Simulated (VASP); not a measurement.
A run of VASP 6.6.1 is set up as follows.

The input INCAR:

```
SYSTEM = Sr
PREC = Accurate
ENCUT = 500
EDIFF = 1E-6
ISMEAR = -4
SIGMA = 0.1
LREAL = .FALSE.
LASPH = .TRUE.
NELM = 120
ALGO = Normal
ISIF = 2
LWAVE = .FALSE.
LCHARG = .TRUE.
GGA = PS
LELF = .TRUE.
LVHAR = .TRUE.
NBANDS = 11
GGA_COMPAT = .FALSE.
```

Contents of KPOINTS:

```
regular mesh
0
G
  11 11 11
  0 0 0
```

File POSCAR:

```
Sr
1.0
    0.0000000000      2.8795203606      2.8795203606
    2.8795203606      0.0000000000      2.8795203606
    2.8795203606      2.8795203606      0.0000000000
Sr
1
Direct
    0.0000000000      0.0000000000      0.0000000000
```

Potentials or basis: VASP PAW PBE potentials, release 64 (Sr_sv).

Command:

```console
$ cat potpaw_PBE.64/Sr_sv/POTCAR > POTCAR
$ mpirun -np 1 vasp_std > vasp.out
```

Question: What does it give for the pressure?

Answer: 1.2 GPa.

Caveat: the PAW data sets were made with another functional, which shifts forces and pressure a little; tetrahedron occupations give inexact forces and stress in metals.

The PBEsol single point behind this took 31 s of wall time on one MPI rank of Intel Xeon 8481C. The host was shared with other jobs, which can slow a run.
